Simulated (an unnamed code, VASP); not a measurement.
# Ni in VASP and in the unnamed code

```xyz
2
Lattice="2.4889 0.0000 0.0000 -1.2445 2.1555 0.0000 0.0000 0.0000 4.0792" Properties=species:S:1:pos:R:3 pbc="T T T"
Ni    0.0000    1.4370    1.0198
Ni    1.2445    0.7185    3.0594
```

Alike in both runs: task relaxation of cell and atoms; functional PBE; k mesh 18 × 18 × 10; occupations gaussian, width 0.1 eV; collinear spin.

```csv
,VASP,unnamed code
version,VASP 6.6.1,unnamed code
potentials or method,"VASP PAW PBE potentials, release 64 (Ni)","scalar-relativistic, plane waves, PAW"
plane-wave cutoff (eV),600,420
valence electrons in the cell,20,36
```

```csv
,VASP,unnamed code,unnamed code less VASP
"gap on the k mesh at the Fermi level, each at its own relaxed structure (eV)",none,none,-
net moment per atom (μB),0.61,0.62,+0.011
size of the moment on the site where the two differ most (μB),0.62,0.66,+0.038
relaxed volume (Å³/atom),10.91,10.91,+0.003
relaxed length of the cell vector where the two differ most in proportion (Å),2.482,2.483,+0.0005
```

Site moments also hang on the region over which each program counts them. A gap of «none» marks a metal or a gap that the smearing closes. VASP's potentials hold 20 valence electrons a cell and the unnamed code's 36, so a difference there can come from the potentials and not from the codes.

How long it took:

- unnamed code: 78 s of wall time on 1 thread of an Intel Xeon at 2.7 GHz, started by `dft run input.yaml --threads 1 --pin off --max-ram 2560MiB --backend cpu --events-out ev --progress --plain --runs-dir out`.

Each run was timed once on a shared host, so it is rough. The unnamed code's time covers its whole relaxation, of 4 steps. The unnamed code was a development build.
